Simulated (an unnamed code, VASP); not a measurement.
**Two plane-wave programs on ZnS**

```
CELL_PARAMETERS angstrom
-3.80672 0.00000 0.00000
0.00000 0.00000 -6.24574
0.00000 -6.59344 0.00000
ATOMIC_POSITIONS crystal
Zn 0.50000 0.99320 0.16709
Zn 0.00000 0.99540 0.66624
Zn 0.00000 0.49602 0.33376
Zn 0.50000 0.49382 0.83291
S 0.50000 0.62568 0.17129
S 0.00000 0.62039 0.66204
S 0.00000 0.11509 0.33796
S 0.50000 0.12039 0.82871
```

Change from the starting cell: mode 23 (339.3 1/cm) frozen in, largest displacement +0.045 Å.

Alike in both runs: task single point; functional r2SCAN; k mesh 6 × 4 × 4; occupations gaussian, width 0.05 eV; no spin polarisation.

|  | VASP | unnamed code |
| --- | --- | --- |
| version | VASP 6.6.1 | unnamed code |
| potentials or method | VASP PAW PBE potentials, release 64 (Zn, S) | scalar-relativistic, plane waves, PAW |
| plane-wave cutoff (eV) | 520 | 500 |
| valence electrons in the cell | 72 | 72 |

```tsv
	VASP	unnamed code	unnamed code less VASP
gap on the k mesh at the Fermi level (eV)	2.78	2.77	-0.009
least direct gap on the mesh (eV)	2.78	2.77	-0.009
pressure (GPa)	0.1	0.1	-0.08
rms of the force components (eV/Å)	0.232	0.232	-0.0002
```

VASP's potentials were made for PBE, not for r2SCAN. Atom by atom the forces differ by 0.010 eV/Å (rms over components).

Cost of the runs:

|  | VASP | unnamed code |
| --- | --- | --- |
| wall time | not given | 19 s |
| run on | 1 core | 2 threads |
| processor | Intel Xeon 6975P-C (Granite Rapids) | virtual AMD Turin (Zen 5) |
| launch command | `mpirun -np 1 vasp_std > vasp.out` | `dft run input.yaml --threads 2 --pin off --max-ram 5120MiB --backend cpu --events-out ev --progress --plain --runs-dir out` |

Each time is that of a single run on a shared host, so it is rough. A run may also have computed things that aren't shown. The unnamed code was a development build.
